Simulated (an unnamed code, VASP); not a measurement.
# GaN: VASP beside the unnamed code

POSCAR

```
GaN
1.0
    3.2445959918      0.0000000000      0.0000000000
   -1.6222979959      2.8579155349      0.0000000000
    0.0000000000      0.0000000000      4.7558682203
Ga N
2 2
Direct
    0.3339592170      0.6679184339      0.2500000000
    0.6660407830      0.3320815661      0.7500000000
    0.6649028137      0.3298056275      0.2500000000
    0.3350971863      0.6701943725      0.7500000000
```

INCAR.step1

```
PREC     = Accurate       # precision mode
ENCUT    = 520            # plane-wave cutoff, eV
ISMEAR   = 0              # smearing method
SIGMA    = 0.01           # smearing width, eV
LREAL    = F              # projectors in reciprocal space
LASPH    = T              # aspherical terms in the spheres
NELM     = 60             # most SCF steps
NBANDS   = 26             # bands
GGA      = PE             # functional
ALGO     = Normal         # electronic algorithm
EDIFF    = 1E-4           # SCF threshold, eV
LWAVE    = T              # write WAVECAR
LCHARG   = F              # write CHGCAR
```

The input INCAR.step2:

```
PREC     = Accurate       # precision mode
ENCUT    = 520            # plane-wave cutoff, eV
EDIFF    = 1E-6           # SCF threshold, eV
ISMEAR   = 0              # smearing method
SIGMA    = 0.01           # smearing width, eV
LREAL    = F              # projectors in reciprocal space
LASPH    = T              # aspherical terms in the spheres
NELM     = 60             # most SCF steps
ALGO     = Normal         # electronic algorithm
ISIF     = 2              # what is computed and relaxed
LWAVE    = F              # write WAVECAR
LCHARG   = T              # write CHGCAR
METAGGA  = R2SCAN         # meta-GGA
LMIXTAU  = T            
LELF     = T              # ELF
LVHAR    = T            
NBANDS   = 26             # bands
ISTART   = 1
```

File KPOINTS:

```
Automatic mesh
0
Gamma
  12 12 6
```

Input for the unnamed code:

```yaml
crystal:
  lattice:
    - [3.2445959918, 0.0, 0.0]
    - [-1.6222979959, 2.8579155349, 0.0]
    - [0.0, 0.0, 4.7558682203]
  atoms:
    - { symbol: Ga, position: [0.333959217, 0.6679184339, 0.25] }
    - { symbol: Ga, position: [0.666040783, 0.3320815661, 0.75] }
    - { symbol: "N", position: [0.6649028137, 0.3298056275, 0.25] }
    - { symbol: "N", position: [0.3350971863, 0.6701943725, 0.75] }
kpoints:
  mp_grid: { grid: [12, 12, 6] }
  band_path:
    path:
      - [0.0, 0.0, 0.0]
      - [0.5, 0.0, 0.0]
      - [0.3333333333, 0.3333333333, 0.0]
      - [0.0, 0.0, 0.5]
      - [0.5, 0.0, 0.5]
      - [0.3333333333, 0.3333333333, 0.5]
    npoints: 1
hamiltonian:
  xc: r2scan
scf:
  occupations: { method: fixed }
  n_extra_bands: 5
output:
  forces: true
  stress: true
  eigenvalues: true
```

Change from the starting cell: uniaxial_x strain -1.7%.

Alike in both runs: task single point; functional r2SCAN; k mesh 12 × 12 × 6; no spin polarisation.

|  | VASP | unnamed code |
| --- | --- | --- |
| version | VASP 6.6.1 | unnamed code |
| potentials or method | VASP PAW PBE potentials, release 64 (Ga_d, N) | plane waves, PAW |
| plane-wave cutoff (eV) | 520 | 500 |
| occupations | gaussian, width 0.01 eV | fixed |
| valence electrons in the cell | 36 | 36 |

The unnamed code gave:

```
gap on the k mesh at the Fermi level (eV)                     : 2.03
pressure (GPa)                                                : 4.2
traceless stress, the component that is largest in VASP (GPa) : 2.98
rms of the force components (eV/Å)                            : 0.001
```

**Question.** Which values does VASP return?

**Answer.** gap on the k mesh at the Fermi level (eV): 2.04; pressure (GPa): 5.2; traceless stress, the component that is largest in VASP (GPa): 3.45; rms of the force components (eV/Å): 0.008.

VASP's potentials were made for PBE, not for r2SCAN. Atom by atom the forces differ by 0.007 eV/Å (rms over components).

How long it took:

- unnamed code: 11 s of wall time on 4 threads (processor not recorded), started by `dft run input.yaml --threads 4 --pin off --max-ram 3686MiB --backend cpu --events-out ev --progress --plain --runs-dir out`.

Each run was timed once on a shared host, so it is rough. A run may also have computed things that aren't shown. The unnamed code was a development build.
